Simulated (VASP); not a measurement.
# MoW3 (Pm-3m) in VASP: notebook

MoW3 is run at these levels: PBE; tasks: relaxation of cell and atoms.

Everything below comes from runs of VASP 6.6.1. Logs are shortened: lines on timing, memory, paths and dates and some standing lists are left out, and cuts for length are marked.

## (1) The cell of the first run

It takes space group Pm-3m (No. 221, cubic). The conventional cell has a = 4.406 Å, b = 4.406 Å, c = 4.406 Å, α = 90.00°, β = 90.00°, γ = 90.00°. Mo (site symmetry m-3m) has 12 W at 3.12 Å within 4.1 Å. W (site symmetry 4/mmm) has 4 Mo at 3.12 Å and 8 W at 3.12 Å within 4.1 Å.

The cell was generated, and may not be a known phase.

## (2) Relaxation of cell and atoms, PBE

INCAR reads:

```
PREC     = Accurate       # precision mode
ENCUT    = 500            # plane-wave cutoff, eV
EDIFF    = 1E-7           # SCF threshold, eV
ISMEAR   = 0              # smearing method
SIGMA    = 0.2            # smearing width, eV
LREAL    = F              # projectors in reciprocal space
LASPH    = T              # aspherical terms in the spheres
NELM     = 120            # most SCF steps
ALGO     = Normal         # electronic algorithm
ISIF     = 3              # what is computed and relaxed
LWAVE    = F              # write WAVECAR
LCHARG   = F              # write CHGCAR
GGA      = PE             # functional
IBRION   = 2              # ionic algorithm
NSW      = 36             # ionic steps
EDIFFG   = -0.08          # ionic threshold
GGA_COMPAT= F            
NELMIN   = 4
```

KPOINTS reads:

```
Automatic mesh
0
Gamma
  5 5 5
```

POSCAR reads:

```
MoW3
1.0
    4.4064696400      0.0000000000      0.0000000000
    0.0000000000      4.4064696400      0.0000000000
    0.0000000000      0.0000000000      4.4064696400
Mo W
1 3
Direct
    0.0000000000      0.0000000000      0.0000000000
    0.0000000000      0.5000000000      0.5000000000
    0.5000000000      0.0000000000      0.5000000000
    0.5000000000      0.5000000000      0.0000000000
```

Potentials or basis: VASP PAW PBE potentials, release 64 (Mo_sv, W_sv).

On the command line:

```sh
$ cat potpaw_PBE.64/Mo_sv/POTCAR potpaw_PBE.64/W_sv/POTCAR > POTCAR
$ mpirun -np 1 vasp_std > vasp.out
```

OUTCAR:

```text
PREC = Accurate
   ENCUT = 500
   EDIFF = 1E-7
   ISMEAR = 0
   LREAL = F
   LASPH = T
   NELM = 120
   ISIF = 3
   GGA = PE
   IBRION = 2
   NSW = 36
   EDIFFG = -0.08
   NELMIN = 4

 ion  position               nearest neighbor table
   1  0.000  0.000  0.000-   2 3.12   3 3.12   4 3.12   2 3.12   3 3.12   2 3.12   4 3.12   2 3.12
                             3 3.12   4 3.12   3 3.12   4 3.12
   2  0.000  0.500  0.500-   1 3.12   3 3.12   4 3.12   1 3.12   4 3.12   1 3.12   3 3.12   1 3.12
                             3 3.12   4 3.12   4 3.12   3 3.12
   3  0.500  0.000  0.500-   1 3.12   2 3.12   4 3.12   1 3.12   4 3.12   2 3.12   4 3.12   4 3.12
                             1 3.12   2 3.12   1 3.12   2 3.12
   4  0.500  0.500  0.000-   1 3.12   2 3.12   3 3.12   2 3.12   3 3.12   1 3.12   3 3.12   3 3.12
                             1 3.12   2 3.12   2 3.12   1 3.12

  LATTYP: Found a simple cubic cell.
 ALAT       =     4.4064696400

  Lattice vectors:

 A1 = (   4.4064696400,   0.0000000000,   0.0000000000)
 A2 = (   0.0000000000,   4.4064696400,   0.0000000000)
 A3 = (   0.0000000000,   0.0000000000,   4.4064696400)

Analysis of symmetry for initial positions (statically):
=====================================================================
 Subroutine PRICEL returns:
 Original cell was already a primitive cell.

 Routine SETGRP: Setting up the symmetry group for a
 simple cubic supercell.

 Subroutine GETGRP returns: Found 48 space group operations
 (whereof 48 operations were pure point group operations)
 out of a pool of 48 trial point group operations.

The static configuration has the point symmetry O_h .

Analysis of symmetry for dynamics (positions and initial velocities):
=====================================================================
 Subroutine PRICEL returns:
 Original cell was already a primitive cell.

 Routine SETGRP: Setting up the symmetry group for a
 simple cubic supercell.

 Subroutine GETGRP returns: Found 48 space group operations
 (whereof 48 operations were pure point group operations)
 out of a pool of 48 trial point group operations.

The dynamic configuration has the point symmetry O_h .

 Subroutine INISYM returns: Found 48 space group operations
 (whereof 48 operations are pure point group operations),
 and found     1 'primitive' translations

----------------------------------------------------------------------------------------

                                     Primitive cell

  volume of cell :      85.5603

  direct lattice vectors                    reciprocal lattice vectors
     4.406469640  0.000000000  0.000000000     0.226939042  0.000000000  0.000000000
     0.000000000  4.406469640  0.000000000     0.000000000  0.226939042  0.000000000
     0.000000000  0.000000000  4.406469640     0.000000000  0.000000000  0.226939042

  length of vectors
     4.406469640  4.406469640  4.406469640     0.226939042  0.226939042  0.226939042

  position of ions in fractional coordinates (direct lattice)
     0.000000000  0.000000000  0.000000000
     0.000000000  0.500000000  0.500000000
     0.500000000  0.000000000  0.500000000
     0.500000000  0.500000000  0.000000000

  ion indices of the primitive-cell ions
   primitive index   ion index
                 1           1
                 2           2
                 3           3
                 4           4

----------------------------------------------------------------------------------------

 KPOINTS: Automatic mesh

Automatic generation of k-mesh.
 Grid dimensions read from file:
 generate k-points for:    5    5    5

 Generating k-lattice:

  Cartesian coordinates                     Fractional coordinates (reciprocal lattice)
     0.045387808  0.000000000  0.000000000     0.200000000  0.000000000  0.000000000
     0.000000000  0.045387808  0.000000000     0.000000000  0.200000000  0.000000000
     0.000000000  0.000000000  0.045387808     0.000000000  0.000000000  0.200000000

  Length of vectors
     0.045387808  0.045387808  0.045387808

  Shift w.r.t. Gamma in fractional coordinates (k-lattice)
     0.000000000  0.000000000  0.000000000

 Subroutine IBZKPT returns following result:
 ===========================================

 Found     10 irreducible k-points:

 Following reciprocal coordinates:
            Coordinates               Weight
  0.000000  0.000000  0.000000      1.000000
  0.200000  0.000000  0.000000      6.000000
  0.400000  0.000000  0.000000      6.000000
  0.200000  0.200000  0.000000     12.000000
  0.400000  0.200000  0.000000     24.000000
  0.400000  0.400000  0.000000     12.000000
  0.200000  0.200000  0.200000      8.000000
  0.400000  0.200000  0.200000     24.000000
  0.400000  0.400000  0.200000     24.000000
  0.400000  0.400000  0.400000      8.000000
   k-points           NKPTS =     10   k-points in BZ     NKDIM =     10   number of bands    NBANDS=     33
   number of dos      NEDOS =    301   number of ions     NIONS =      4
   total plane-waves  NPLWV =  32768
   dimension x,y,z NGX =    32 NGY =   32 NGZ =   32
   dimension x,y,z NGXF=    64 NGYF=   64 NGZF=   64
   ions per type =               1   3
   NGX,Y,Z   is equivalent  to a cutoff of  12.07, 12.07, 12.07 a.u.
   NGXF,Y,Z  is equivalent  to a cutoff of  24.15, 24.15, 24.15 a.u.
 SYSTEM =  unknown system
   PREC   = accura    normal or accurate (medium, high low for compatibility)
   ISTART =      0    job   : 0-new  1-cont  2-samecut
   ICHARG =      2    charge: 1-file 2-atom 10-const
   ISPIN  =      1    spin polarized calculation?
   LNONCOLLINEAR =      F non collinear calculations
   LSORBIT =      F    spin-orbit coupling
   LASPH  =      T    aspherical Exc in radial PAW
   ENCUT  =  500.0 eV  36.75 Ry    6.06 a.u.   8.03  8.03  8.03*2*pi/ulx,y,z
   NELM   =    120;   NELMIN=  4; NELMDL= -5     # of ELM steps
   EDIFF  = 0.1E-06   stopping-criterion for ELM
   LREAL  =      F    real-space projection
   EDIFFG = -.8E-01   stopping-criterion for IOM
   NSW    =     36    number of steps for IOM
   IBRION =      2    ionic relax: 0-MD 1-quasi-New 2-CG
   NFREE  =      1    steps in history (QN), initial steepest desc. (CG)
   ISIF   =      3    stress and relaxation
   ISYM   =      2    0-nonsym 1-usesym 2-fastsym
   POTIM  = 0.5000    time-step for ionic-motion
   TEBEG  =    0.0;   TEEND  =   0.0 temperature during run
   PSTRESS=    0.0 pullay stress
   NELECT =      56.0000    total number of electrons
   NUPDOWN=      -1.0000    fix difference up-down
   EMIN   =  10.00;   EMAX   =-10.00  energy-range for DOS
   EFERMI =   0.00;   METHOD = LEGACY
   ISMEAR =     0;   SIGMA  =   0.20  broadening in eV -4-tet -1-fermi 0-gaus
   EFERMI_NEDOS =   21; number of points for ismear=-14 and -15
   IALGO  =     38    algorithm
   IMIX   =      4    mixing-type and parameters
     AMIX     =   0.40;   BMIX     =  1.00
     AMIX_MAG =   1.60;   BMIX_MAG =  1.00
  volume/ion in A,a.u.               =      21.39       144.35
  Fermi-wavevector in a.u.,A,eV,Ry     =   1.421390  2.686038 27.488541  2.020351
  Thomas-Fermi vector in A             =   2.542205
   LORBIT       =      0    0 simple, 1 ext, 2 COOP (PROOUT), +10 PAW based schemes
   GGA     = PE    functional components
   LHFCALC =     F    Hartree Fock is set to
   AEXX    =    0.0000 exact exchange contribution
   IVDW    =     0    specifies the selected vdW correction
   LEPSILON=     F    determine dielectric tensor
   LRPA    =     F    only Hartree local field effects (RPA)
 conjugate gradient relaxation of ions
 non-spin polarized calculation
 Gauss-broadening in eV      SIGMA  =   0.20
  energy-cutoff  :      500.00
  volume of cell :       85.56
 maximum number of plane-waves:      2188
   NGX = 17   NGY = 17   NGZ = 17

--------------------------------------- Ionic step        1  -------------------------------------------

 number of electron      56.0000023 magnetization

 Free energy of the ion-electron system (eV)
  ---------------------------------------------------
  ext. energy  EPLUGINS =         0.00000000
  ---------------------------------------------------
  free energy    TOTEN  =       -44.69423311 eV

  energy without entropy =      -44.54575488  energy(sigma->0) =      -44.61999400

------------------------ aborting loop because EDIFF is reached ----------------------------------------

  FORCE on cell =-STRESS in cart. coord.  units (eV):
  Direction    XX          YY          ZZ          XY          YZ          ZX
  --------------------------------------------------------------------------------------
  -------------------------------------------------------------------------------------
  Total      -21.9572627    -21.9572627    -21.9572627      0.0000000     -0.0000000     -0.0000000
  in kB     -411.1652788   -411.1652788   -411.1652788      0.0000000     -0.0000000     -0.0000000
  external PRESSURE =    -411.1652788 kB  Pullay stress =       0.0000000 kB
[... 61 lines left out ...]
  energy  without entropy=      -11.0731850333  energy(sigma->0) =      -11.10158452

--------------------------------------- Ionic step        3  -------------------------------------------

 number of electron      56.0000004 magnetization

 E-fermi :   9.8851     XC(G=0): -13.0018

 val. band max:        9.8577662522   @ k =   0.4000   0.4000   0.4000
 cond. band min:       9.9662500248   @ k =   0.2000   0.2000   0.0000
 fundamental gap:      0.1084837726
 Fermi energy:         9.8851407970

 k-point     1 :       0.0000    0.0000    0.0000
  band No.  band energies     occupation
      1     -63.9204      2.00000
      2     -63.8413      2.00000
      3     -63.8413      2.00000
      4     -50.7323      2.00000
      5     -28.3799      2.00000
      6     -28.3799      2.00000
[... 422 lines left out ...]
  energy  without entropy=      -47.8196846722  energy(sigma->0) =      -47.86548030

--------------------------------------- Ionic step        5  -------------------------------------------

 number of electron      55.9999991 magnetization

 Free energy of the ion-electron system (eV)
  ---------------------------------------------------
  ext. energy  EPLUGINS =         0.00000000
  ---------------------------------------------------
  free energy    TOTEN  =       -47.98448343 eV

  energy without entropy =      -47.90514193  energy(sigma->0) =      -47.94481268

 E-fermi :  10.8752     XC(G=0): -13.3887

 val. band max:       10.7836335837   @ k =   0.4000   0.0000   0.0000
 cond. band min:      10.9403601064   @ k =   0.4000   0.4000   0.4000
 fundamental gap:      0.1567265227
 Fermi energy:        10.8752085792

 k-point     1 :       0.0000    0.0000    0.0000
  band No.  band energies     occupation
      1     -62.7976      2.00000
      2     -62.6879      2.00000
      3     -62.6879      2.00000
      4     -49.6414      2.00000
      5     -27.3901      2.00000
      6     -27.3901      2.00000
[... 380 lines left out ...]
  FREE ENERGIE OF THE ION-ELECTRON SYSTEM (eV)
  ---------------------------------------------------
  free  energy   TOTEN  =       -47.9844834280 eV

  energy  without entropy=      -47.9051419272  energy(sigma->0) =      -47.94481268

 reached required accuracy - stopping structural energy minimisation
```

Run time: 1.8 min. Hardware: 1 thread of Intel Xeon 8481C, shared host; peak memory 0.2 GiB.

Results:

```
Free energy                           : -47.9845 eV
Relaxed volume                        : 16.30 Å³/atom
Relaxed cell                          : a = 4.025 Å, b = 4.025 Å, c = 4.025 Å, α = 90.00°, β = 90.00°, γ = 90.00°
Space group after relaxing (to 0.1 Å) : Pm-3m (No. 221)
Pressure after relaxing               : 0.6 GPa
Band gap on the k mesh                : zero (bands 28 and 29 overlap by 2.56 eV)
```

Final structure:
```xyz
4
Lattice="4.0246 0.0000 0.0000 0.0000 4.0246 0.0000 0.0000 0.0000 4.0246" Properties=species:S:1:pos:R:3 pbc="T T T"
Mo    0.0000    0.0000    0.0000
W     0.0000    2.0123    2.0123
W     2.0123    0.0000    2.0123
W     2.0123    2.0123    0.0000
```

Levels at points of the mesh, in eV from the Fermi level:
```tsv
k point	band 26	band 27	band 28	band 29	band 30	band 31
(0.00, 0.00, 0.00)	-0.65	2.33	2.33	3.24	3.24	4.59
```

Caveat: the volume moved by over 15 % at a fixed basis, so the end points are rough; spin-orbit coupling is left out, which moves the levels of the heavy elements.

(Part 1 of 2 ends here.)

The gap in the log of VASP goes by the Fermi energy; the results here count the filled bands.